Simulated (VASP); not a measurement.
Al28Cl3, 31 atoms in the cell. The cell holds a slab with vacuum, 31 atoms: a = 8.591 Å, b = 8.591 Å, c = 16.050 Å, α = 90.00°, β = 90.00°, γ = 90.00°. 

```yaml
Program: VASP 6.6.1
Task: single point
Functional: PBE
Potentials_or_basis: VASP PAW PBE potentials, release 64 (Al, Cl)
Cutoff: 400 eV
k_mesh: 3 × 3 × 1
Occupations: gaussian, width 0.15 eV
Spin: no spin polarisation
Dipole_correction: no
Further_INCAR_settings: LREAL = Auto; ALGO = Normal; EDIFF = 1e-06; NBANDS = 74; NELMDL = -8
```

Potentials or basis: VASP PAW PBE potentials, release 64 (Al, Cl).

The run is started by

```sh
$ cat potpaw_PBE.64/Al/POTCAR potpaw_PBE.64/Cl/POTCAR > POTCAR
$ mpirun -np 1 vasp_std > vasp.out
```

Hardware: 1 thread of Oxide Virtual Turin-like Processor, on a shared host.

Problem. How long does it take, and how much memory?

Solution. It took 17 min on 1 thread of Oxide Virtual Turin-like Processor, on a shared host, peak memory 0.7 GiB. Counts: scf iterations 27, k points 5.
